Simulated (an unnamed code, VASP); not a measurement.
## Cd: VASP beside the unnamed code

```
CELL_PARAMETERS angstrom
-4.46830 2.57978 5.61765
4.46830 -2.57978 5.61765
1.48944 2.57978 -5.61765
ATOMIC_POSITIONS crystal
Cd 0.45833 0.29167 0.50000
Cd 0.95833 0.79167 0.50000
Cd 0.95833 0.29167 0.00000
Cd 0.45833 0.79167 0.00000
Cd 0.54167 0.70833 0.50000
Cd 0.04167 0.20833 0.50000
Cd 0.04167 0.70833 0.00000
Cd 0.54167 0.20833 0.00000
```

Alike in both runs: task electric field gradients; functional PBEsol; k mesh 5 × 5 × 5; occupations fermi-dirac, width 0.05 eV; no spin polarisation.

```csv
,VASP,unnamed code
version,VASP 6.6.1,unnamed code
potentials or method,"VASP PAW PBE potentials, release 64 (Cd)","plane-wave PAW, scalar-relativistic"
plane-wave cutoff (eV),400,420
valence electrons in the cell,96,160
```

```csv
,VASP,unnamed code,unnamed code less VASP
size of Vzz on the site where it differs most (V/Å²),86.0,79.8,-6.20
```

VASP's potentials were made for PBE, not for PBEsol, and the unnamed code warns of the same on its side. The functional is the same, so the differences come from potentials, cutoffs and numerics. VASP's potentials hold 96 valence electrons a cell and the unnamed code's 160, so a difference there can come from the potentials and not from the codes.

The k mesh is coarse, so the values compare programs but aren't converged.

Time and hardware:

- unnamed code: 39 s of wall time on 4 threads of an Arm Neoverse V1, started by `dft run input.yaml --threads 4 --pin off --max-ram 14336MiB --backend cpu --events-out ev --progress --plain --runs-dir out`.

Each run was timed once on a shared host, so it is rough. A run may also have computed things that aren't shown. The unnamed code was a development build. These times show the scale of the cost.
